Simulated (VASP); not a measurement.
# TaN (Fm-3m) in VASP: further runs

Runs on TaN. Level: PBE. Tasks: single point, relaxation of cell and atoms.

All numbers are computed with VASP 6.6.1; they aren't measurements. Logs are shortened: lines on timing, memory, paths and dates and some standing lists are left out, and cuts for length are marked.

## (1) The cell of the first run

The structure is cubic, space group Fm-3m (No. 225). Conventional cell: a = 4.434 Å, b = 4.434 Å, c = 4.434 Å, α = 90.00°, β = 90.00°, γ = 90.00°. Within 2.9 Å of Ta (site symmetry m-3m) lie 6 N at 2.22 Å. Within 2.9 Å of N (site symmetry m-3m) lie 6 Ta at 2.22 Å.

## (2) Single point, PBE

INCAR reads:

```
SYSTEM = TaN
  PREC = Accurate
  ENCUT = 600
  EDIFF = 1E-6
  ISMEAR = -1
  SIGMA = 0.5
  LREAL = .False.
  LASPH = .True.
  NELM = 120
  ALGO = Normal
  ISIF = 2
  LWAVE = .False.
  LCHARG = .True.
  GGA = PE
  LELF = .True.
  LVHAR = .True.
  NBANDS = 15
  GGA_COMPAT = .False.
```

KPOINTS reads:

```
Automatic mesh
0
Gamma
  15 15 15
  0 0 0
```

POSCAR reads:

```
TaN
1.0
    0.0000000000      2.2170902744      2.2170902744
    2.2170902744      0.0000000000      2.2170902744
    2.2170902744      2.2170902744      0.0000000000
Ta N
1 1
Direct
    0.5000000000      0.5000000000      0.5000000000
    0.0000000000      0.0000000000      0.0000000000
```

Potentials or basis: VASP PAW PBE potentials, release 64 (Ta_pv, N).

Launch:

```bash
> cat potpaw_PBE.64/Ta_pv/POTCAR potpaw_PBE.64/N/POTCAR > POTCAR
> mpirun -np 1 vasp_std > vasp.out
```

OUTCAR:

```text
SYSTEM = TaN
   PREC = Accurate
   ENCUT = 600
   EDIFF = 1E-6
   ISMEAR = -1
   LREAL = .False.
   LASPH = .True.
   NELM = 120
   ISIF = 2
   GGA = PE

 ion  position               nearest neighbor table
   1  0.500  0.500  0.500-   2 2.22   2 2.22   2 2.22   2 2.22   2 2.22   2 2.22
   2  0.000  0.000  0.000-   1 2.22   1 2.22   1 2.22   1 2.22   1 2.22   1 2.22

  LATTYP: Found a face centered cubic cell.
 ALAT       =     4.4341805488

  Lattice vectors:

 A1 = (   0.0000000000,   2.2170902744,   2.2170902744)
 A2 = (   2.2170902744,   0.0000000000,   2.2170902744)
 A3 = (   2.2170902744,   2.2170902744,   0.0000000000)

Analysis of symmetry for initial positions (statically):
=====================================================================
 Subroutine PRICEL returns:
 Original cell was already a primitive cell.

 Routine SETGRP: Setting up the symmetry group for a
 face centered cubic supercell.

 Subroutine GETGRP returns: Found 48 space group operations
 (whereof 48 operations were pure point group operations)
 out of a pool of 48 trial point group operations.

The static configuration has the point symmetry O_h .

Analysis of symmetry for dynamics (positions and initial velocities):
=====================================================================
 Subroutine PRICEL returns:
 Original cell was already a primitive cell.

 Routine SETGRP: Setting up the symmetry group for a
 face centered cubic supercell.

 Subroutine GETGRP returns: Found 48 space group operations
 (whereof 48 operations were pure point group operations)
 out of a pool of 48 trial point group operations.

The dynamic configuration has the point symmetry O_h .

 Subroutine INISYM returns: Found 48 space group operations
 (whereof 48 operations are pure point group operations),
 and found     1 'primitive' translations

----------------------------------------------------------------------------------------

                                     Primitive cell

  volume of cell :      21.7962

  direct lattice vectors                    reciprocal lattice vectors
     0.000000000  2.217090274  2.217090274    -0.225520812  0.225520812  0.225520812
     2.217090274  0.000000000  2.217090274     0.225520812 -0.225520812  0.225520812
     2.217090274  2.217090274  0.000000000     0.225520812  0.225520812 -0.225520812

  length of vectors
     3.135439135  3.135439135  3.135439135     0.390613505  0.390613505  0.390613505

  position of ions in fractional coordinates (direct lattice)
     0.500000000  0.500000000  0.500000000
     0.000000000  0.000000000  0.000000000

  ion indices of the primitive-cell ions
   primitive index   ion index
                 1           1
                 2           2

----------------------------------------------------------------------------------------

 KPOINTS: Automatic mesh

Automatic generation of k-mesh.
 Grid dimensions read from file:
 generate k-points for:   15   15   15

 Generating k-lattice:

  Cartesian coordinates                     Fractional coordinates (reciprocal lattice)
    -0.015034721  0.015034721  0.015034721     0.066666667  0.000000000  0.000000000
     0.015034721 -0.015034721  0.015034721     0.000000000  0.066666667  0.000000000
     0.015034721  0.015034721 -0.015034721     0.000000000  0.000000000  0.066666667

  Length of vectors
     0.026040900  0.026040900  0.026040900

  Shift w.r.t. Gamma in fractional coordinates (k-lattice)
     0.000000000  0.000000000  0.000000000

 Subroutine IBZKPT returns following result:
 ===========================================

 Found    120 irreducible k-points:

 Following reciprocal coordinates:
            Coordinates               Weight
  0.000000  0.000000  0.000000      1.000000
  0.066667  0.000000  0.000000      8.000000
  0.133333  0.000000  0.000000      8.000000
  0.200000  0.000000  0.000000      8.000000
  0.266667  0.000000  0.000000      8.000000
  0.333333  0.000000  0.000000      8.000000
[... 16 lines left out ...]
  0.133333  0.133333  0.000000      6.000000
  0.200000  0.133333  0.000000     24.000000
 [... further k-points ...]
   k-points           NKPTS =    120   k-points in BZ     NKDIM =    120   number of bands    NBANDS=     15
   number of dos      NEDOS =    301   number of ions     NIONS =      2
   total plane-waves  NPLWV =  21952
   dimension x,y,z NGX =    28 NGY =   28 NGZ =   28
   dimension x,y,z NGXF=    56 NGYF=   56 NGZF=   56
   ions per type =               1   1
   NGX,Y,Z   is equivalent  to a cutoff of  14.85, 14.85, 14.85 a.u.
   NGXF,Y,Z  is equivalent  to a cutoff of  29.69, 29.69, 29.69 a.u.
 SYSTEM =  TaN
   PREC   = accura    normal or accurate (medium, high low for compatibility)
   ISTART =      0    job   : 0-new  1-cont  2-samecut
   ICHARG =      2    charge: 1-file 2-atom 10-const
   ISPIN  =      1    spin polarized calculation?
   LNONCOLLINEAR =      F non collinear calculations
   LSORBIT =      F    spin-orbit coupling
   LASPH  =      T    aspherical Exc in radial PAW
   ENCUT  =  600.0 eV  44.10 Ry    6.64 a.u.   6.26  6.26  6.26*2*pi/ulx,y,z
   NELM   =    120;   NELMIN=  2; NELMDL= -5     # of ELM steps
   EDIFF  = 0.1E-05   stopping-criterion for ELM
   LREAL  =      F    real-space projection
   EDIFFG = 0.1E-04   stopping-criterion for IOM
   NSW    =      0    number of steps for IOM
   IBRION =     -1    ionic relax: 0-MD 1-quasi-New 2-CG
   NFREE  =      0    steps in history (QN), initial steepest desc. (CG)
   ISIF   =      2    stress and relaxation
   ISYM   =      2    0-nonsym 1-usesym 2-fastsym
   POTIM  = 0.5000    time-step for ionic-motion
   TEBEG  =    0.0;   TEEND  =   0.0 temperature during run
   PSTRESS=    0.0 pullay stress
   NELECT =      16.0000    total number of electrons
   NUPDOWN=      -1.0000    fix difference up-down
   EMIN   =  10.00;   EMAX   =-10.00  energy-range for DOS
   EFERMI =   0.00;   METHOD = LEGACY
   ISMEAR =    -1;   SIGMA  =   0.50  broadening in eV -4-tet -1-fermi 0-gaus
   EFERMI_NEDOS =   21; number of points for ismear=-14 and -15
   IALGO  =     38    algorithm
   IMIX   =      4    mixing-type and parameters
     AMIX     =   0.40;   BMIX     =  1.00
     AMIX_MAG =   1.60;   BMIX_MAG =  1.00
  volume/ion in A,a.u.               =      10.90        73.54
  Fermi-wavevector in a.u.,A,eV,Ry     =   1.476799  2.790746 29.673434  2.180936
  Thomas-Fermi vector in A             =   2.591282
   LORBIT       =      0    0 simple, 1 ext, 2 COOP (PROOUT), +10 PAW based schemes
   GGA     = PE    functional components
   LHFCALC =     F    Hartree Fock is set to
   AEXX    =    0.0000 exact exchange contribution
   IVDW    =     0    specifies the selected vdW correction
   LEPSILON=     F    determine dielectric tensor
   LRPA    =     F    only Hartree local field effects (RPA)
 non-spin polarized calculation
  energy-cutoff  :      600.00
  volume of cell :       21.80
 maximum number of plane-waves:       745
 NGX is ok and might be reduce to    28

 number of electron      15.9999999 magnetization

 Free energy of the ion-electron system (eV)
  ---------------------------------------------------
  ext. energy  EPLUGINS =         0.00000000
  ---------------------------------------------------
  free energy    TOTEN  =       -22.18569193 eV

  energy without entropy =      -21.45294756  energy(sigma->0) =      -21.81931974

 E-fermi :   9.1603     XC(G=0): -13.2950

 val. band max:        9.1469281410   @ k =  -0.2667   0.1333   0.0000
 cond. band min:       9.1612483384   @ k =   0.4667   0.1333   0.0667
 fundamental gap:      0.0143201974
 Fermi energy:         9.1603194282

 k-point     1 :       0.0000    0.0000    0.0000
  band No.  band energies     occupation
      1     -26.4953      2.00000
      2     -26.4953      2.00000
      3     -26.4953      2.00000
      4      -9.3993      2.00000
      5       5.5032      1.99867
      6       5.5032      1.99867
      7       5.5032      1.99867
      8       7.2518      1.95696
      9       7.2518      1.95696
     10       7.2518      1.95696
     11       9.3557      0.80710
     12       9.3557      0.80710
     13      10.5747      0.11158
     14      18.6540      0.00000
     15      21.6687      0.00000

 k-point     2 :       0.0667    0.0000    0.0000
  band No.  band energies     occupation
      1     -26.5315      2.00000
      2     -26.4986      2.00000
      3     -26.4986      2.00000
      4      -9.2965      2.00000
      5       4.9452      1.99956
      6       5.1394      1.99936
      7       5.1394      1.99936
      8       7.4220      1.94003
      9       7.4220      1.94003
     10       7.4847      1.93229
     11       9.7796      0.44936
     12       9.7796      0.44936
     13      10.9091      0.05877
     14      18.9784      0.00000
     15      21.6686      0.00000

 k-point     3 :       0.1333    0.0000    0.0000
  band No.  band energies     occupation
      1     -26.6325      2.00000
      2     -26.5081      2.00000
      3     -26.5081      2.00000
      4      -9.0005      2.00000
      5       3.8350      1.99995
      6       4.4017      1.99985
      7       4.4017      1.99985
      8       7.8193      1.87192
      9       7.8194      1.87189
     10       7.8194      1.87189
     11      10.7961      0.07312
     12      10.7961      0.07312
     13      11.7389      0.01145
     14      19.8623      0.00000
     15      21.6682      0.00000
[... 343 lines left out ...]
 k-point    23 :       0.1333    0.1333    0.0000
  band No.  band energies     occupation
      1     -26.6236      2.00000
      2     -26.5387      2.00000
      3     -26.5387      2.00000
      4      -8.9059      2.00000
      5       2.9918      1.99999
      6       4.8089      1.99967
      7       4.8089      1.99967
      8       6.4983      1.99030
      9       8.7906      1.35375
     10       8.7906      1.35375
     11       9.6363      0.55701
     12      10.5069      0.12676
     13      13.2173      0.00060
     14      20.2696      0.00000
     15      21.6679      0.00000

 k-point    24 :       0.2000    0.1333    0.0000
  band No.  band energies     occupation
      1     -26.7167      2.00000
      2     -26.5599      2.00000
      3     -26.5519      2.00000
      4      -8.6179      2.00000
      5       2.2695      2.00000
      6       4.3005      1.99988
      7       4.4567      1.99984
      8       6.4742      1.99076
      9       9.2595      0.90113
     10       9.3119      0.84957
     11      10.2502      0.20316
     12      11.0587      0.04390
     13      14.3255      0.00007
     14      21.1937      0.00000
     15      21.6673      0.00000

 [... further k-points ...]

------------------------ aborting loop because EDIFF is reached ----------------------------------------

  FORCE on cell =-STRESS in cart. coord.  units (eV):
  Direction    XX          YY          ZZ          XY          YZ          ZX
  --------------------------------------------------------------------------------------
  -------------------------------------------------------------------------------------
  Total        0.1187933      0.1187933      0.1187933     -0.0000000      0.0000000      0.0000000
  in kB        8.7321719      8.7321719      8.7321719     -0.0000000      0.0000000      0.0000000
  external PRESSURE =       8.7321719 kB  Pullay stress =       0.0000000 kB

 VOLUME and BASIS-vectors are now :
 -----------------------------------------------------------------------------
  energy-cutoff  :      600.00
  volume of cell :       21.80
      direct lattice vectors                 reciprocal lattice vectors
     0.000000000  2.217090274  2.217090274    -0.225520812  0.225520812  0.225520812
     2.217090274  0.000000000  2.217090274     0.225520812 -0.225520812  0.225520812
     2.217090274  2.217090274  0.000000000     0.225520812  0.225520812 -0.225520812

 POSITION                                       TOTAL-FORCE (eV/Angst)
 -----------------------------------------------------------------------------------
      2.21709      2.21709      2.21709        -0.000000      0.000000     -0.000000
      0.00000      0.00000      0.00000         0.000000      0.000000      0.000000
 -----------------------------------------------------------------------------------
    total drift:                                0.000000      0.000000      0.000000

  FREE ENERGIE OF THE ION-ELECTRON SYSTEM (eV)
  ---------------------------------------------------
  free  energy   TOTEN  =       -22.1856919281 eV

  energy  without entropy=      -21.4529475562  energy(sigma->0) =      -21.81931974
```

Run time: 56 s. Hardware: 1 thread of Intel Xeon (Emerald Rapids), shared host; peak memory 0.19 GiB.

What came out:

| Property | Result |
| --- | --- |
| Free energy | -22.1857 eV |
| Pressure | 0.9 GPa |
| Band gap on the k mesh | zero (bands 8 and 9 overlap by 3.77 eV) |

Caveat: so wide a smearing shifts energies and pressures; spin-orbit coupling is left out, which moves the levels of the heavy elements.

[end of part 1 of 2]

The gap in the log of VASP goes by the Fermi energy; the results here count the filled bands.